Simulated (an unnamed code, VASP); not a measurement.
# Ta2C in VASP and in the unnamed code

INCAR

```
  ALGO = Normal
  EDIFF = 1E-6
  ENCUT = 520
  GGA = PE
  ISIF = 2
  ISMEAR = 0
  LASPH = T
  LCHARG = F
  LREAL = F
  LWAVE = F
  NBANDS = 20
  NELM = 80
  PREC = Accurate
  SIGMA = 0.1
```

Contents of KPOINTS:

```
k-points
0
Gamma
  6 6 4
```

POSCAR

```
Ta2C
1.0
    3.2401410100      0.0000000000      0.0000000000
   -1.6200705000      2.8060444300      0.0000000000
    0.0000000000      0.0000000000      5.5522862400
Ta C
2 1
Direct
    0.0000000000      0.0000000000      0.2139248600
    0.0000000000      0.0000000000      0.7860751400
    0.0000000000      0.0000000000      0.5000000000
```

Input for the unnamed code:

```yaml
crystal:
  lattice:
    - [3.24014101, 0.0, 0.0]
    - [-1.6200705, 2.80604443, 0.0]
    - [0.0, 0.0, 5.55228624]
  atoms:
    - { symbol: Ta, position: [0.0, 0.0, 0.21392486] }
    - { symbol: Ta, position: [0.0, 0.0, 0.78607514] }
    - { symbol: C, position: [0.0, 0.0, 0.5] }
basis:
  ecutwfc: 420
kpoints:
  mp_grid: { grid: [6, 6, 4] }
hamiltonian:
  xc: pbe
scf:
  occupations: { method: gaussian, width: 0.1 }
  lower_state_search: "off"
output:
  forces: true
  stress: true
  eigenvalues: true
```

Alike in both runs: task single point; functional PBE; k mesh 6 × 6 × 4; occupations gaussian, width 0.1 eV; no spin polarisation.

|  | VASP | unnamed code |
| --- | --- | --- |
| version | VASP 6.6.1 | unnamed code |
| potentials or method | VASP PAW PBE potentials, release 64 (Ta_pv, C), cutoff 520 eV | scalar-relativistic, plane waves, PAW |
| valence electrons in the cell | 26 | 30 |

```tsv
	VASP	unnamed code	unnamed code less VASP
gap on the k mesh at the Fermi level (eV)	none	none	-
rms of the force components (eV/Å)	6.422	6.067	-0.3549
```

Atom by atom the forces differ by 0.355 eV/Å (rms over components). A gap of «none» marks a metal or a gap that the smearing closes. VASP's potentials hold 26 valence electrons a cell and the unnamed code's 30, so a difference there can come from the potentials and not from the codes.

The k mesh is coarse, so the values compare programs but aren't converged. Spin-orbit coupling is off throughout.

Cost of the runs:

- unnamed code: 2.6 s of wall time on 1 thread of an Intel Xeon at 2.7 GHz, started by `dft run input.yaml --threads 1 --pin off --max-ram 2560MiB --backend cpu --events-out ev --progress --plain --runs-dir out`.

Each time is that of a single run on a host shared with other jobs, which can slow it. A run may also have computed things that aren't shown. The unnamed code was a development build. These times show the scale of the cost.
